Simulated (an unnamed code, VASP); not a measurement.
## One calculation of WC, two programs

```xyz
2
Lattice="0.0000 2.3021 2.3021 2.3021 0.0000 2.3021 2.3021 2.3021 0.0000" Properties=species:S:1:pos:R:3 pbc="T T T"
W     0.0000    0.0000    0.0000
C     3.4532    3.4532    3.4532
```

Alike in both runs: functional PBE-based screened hybrid with a share of 0.25 of exact exchange and HFSCREEN = 0.3; k mesh 5 × 5 × 5; occupations fermi-dirac, width 0.05 eV; no spin polarisation.

|  | VASP | unnamed code |
| --- | --- | --- |
| version | VASP 6.6.1 | unnamed code |
| potentials or method | VASP PAW PBE potentials, release 64 (W_sv, C) | unnamed-code PAW |
| plane-wave cutoff (eV) | 520 | 420 |
| valence electrons in the cell | 18 | 18 |
| task | single point | band structure |

```csv
,VASP,unnamed code,unnamed code less VASP
gap on the k mesh at the Fermi level (eV),none,none,-
pressure (GPa),12.3,12.0,-0.33
```

VASP's potentials were made for PBE, not for PBE-based screened hybrid. A gap of «none» marks a metal or a gap that the smearing closes. With one functional, cell and mesh, what is left measures potentials, basis and numerics.

The k mesh is coarse, so the values compare programs but aren't converged. Neither program's run includes spin-orbit coupling.

Time and hardware:

- unnamed code: 25 s of wall time on 1 NVIDIA H100 GPU, with 2 threads of an AMD EPYC 7R13 (Zen 3).

Each run was timed once on a host shared with other jobs, which can slow it. A run may also have computed things that aren't shown. The unnamed code was a development build. These times show the scale of the cost.
